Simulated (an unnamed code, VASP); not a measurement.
MgSe: VASP beside the unnamed code

The input INCAR:

```
SYSTEM = MgSe
  ALGO = Normal
  EDIFF = 1E-6
  ENCUT = 600
  GGA = PE
  GGA_COMPAT = .False.
  ISIF = 2
  ISMEAR = -1
  LASPH = .True.
  LCHARG = .False.
  LREAL = .False.
  LWAVE = .False.
  NBANDS = 16
  NELM = 120
  PREC = Accurate
  SIGMA = 0.01
```

KPOINTS

```
k-points
0
Gamma
  7 7 4
  0 0 0
```

File POSCAR:

```
MgSe
1.0
    4.2636818855      0.0000000000      0.0000000000
   -2.1318409427      3.6924568265      0.0000000000
    0.0000000000      0.0000000000      6.8167178300
Mg Se
2 2
Direct
    0.6666666667      0.3333333333      0.4983122400
    0.3333333333      0.6666666667      0.9983122400
    0.6666666667      0.3333333333      0.8766877600
    0.3333333333      0.6666666667      0.3766877600
```

Input for the unnamed code:

```yaml
crystal:
  lattice:
    - [4.2636818855, 0.0, 0.0]
    - [-2.1318409427, 3.6924568265, 0.0]
    - [0.0, 0.0, 6.81671783]
  atoms:
    - { symbol: Mg, position: [0.6666666667, 0.3333333333, 0.49831224] }
    - { symbol: Mg, position: [0.3333333333, 0.6666666667, 0.99831224] }
    - { symbol: Se, position: [0.6666666667, 0.3333333333, 0.87668776] }
    - { symbol: Se, position: [0.3333333333, 0.6666666667, 0.37668776] }
kpoints:
  mp_grid: { grid: [7, 7, 4] }
  band_path:
    path:
      - [0.0, 0.0, 0.0]
      - [0.5, 0.0, 0.0]
      - [0.3333333333, 0.3333333333, 0.0]
      - [0.0, 0.0, 0.0]
      - [0.0, 0.0, 0.5]
      - [0.5, 0.0, 0.5]
      - [0.3333333333, 0.3333333333, 0.5]
      - [0.0, 0.0, 0.5]
      - [0.5, 0.0, 0.5]
    npoints: 5
scf:
  occupations: { method: fermi_dirac, width: 0.01 }
hamiltonian:
  xc: pbe
  pseudopotentials: { kind: all_electron, lapw: { basis_error: 0.0005 } }
output:
  forces: true
  stress: true
  eigenvalues: true
```

Change from the starting cell: equal xx and yy strain of +1 %.

Alike in both runs: task single point; functional PBE; k mesh 7 × 7 × 4; occupations fermi-dirac, width 0.01 eV; no spin polarisation.

|  | VASP | unnamed code |
| --- | --- | --- |
| version | VASP 6.6.1 | unnamed code |
| potentials or method | VASP PAW PBE potentials, release 64 (Mg, Se), cutoff 600 eV | all-electron LAPW, scalar-relativistic |

VASP gave:

* gap on the k mesh at the Fermi level (eV): 2.56
* pressure (GPa): 0.1
* traceless stress, the component that is largest in VASP (GPa): 0.53
* rms of the force components (eV/Å): 0.042

Q: Which values does the unnamed code return?

A: gap on the k mesh at the Fermi level (eV): 2.56; pressure (GPa): 0.2; traceless stress, the component that is largest in VASP (GPa): 0.52; rms of the force components (eV/Å): 0.042.

Atom by atom the forces differ by 0.000 eV/Å (rms over components). The unnamed code ran all-electron here, and VASP with PAW potentials.

Run times:

- unnamed code: 39 s of wall time on 1 thread of an Intel Xeon Platinum 8488C (Sapphire Rapids), started by `dft run input.yaml --threads 1 --pin off --max-ram 6144MiB --backend cpu --events-out ev --progress --plain --runs-dir out`.

Each time is that of a single run on a shared host, so it is rough. A run may also have computed things that aren't shown. The unnamed code was a development build. These times show the scale of the cost.
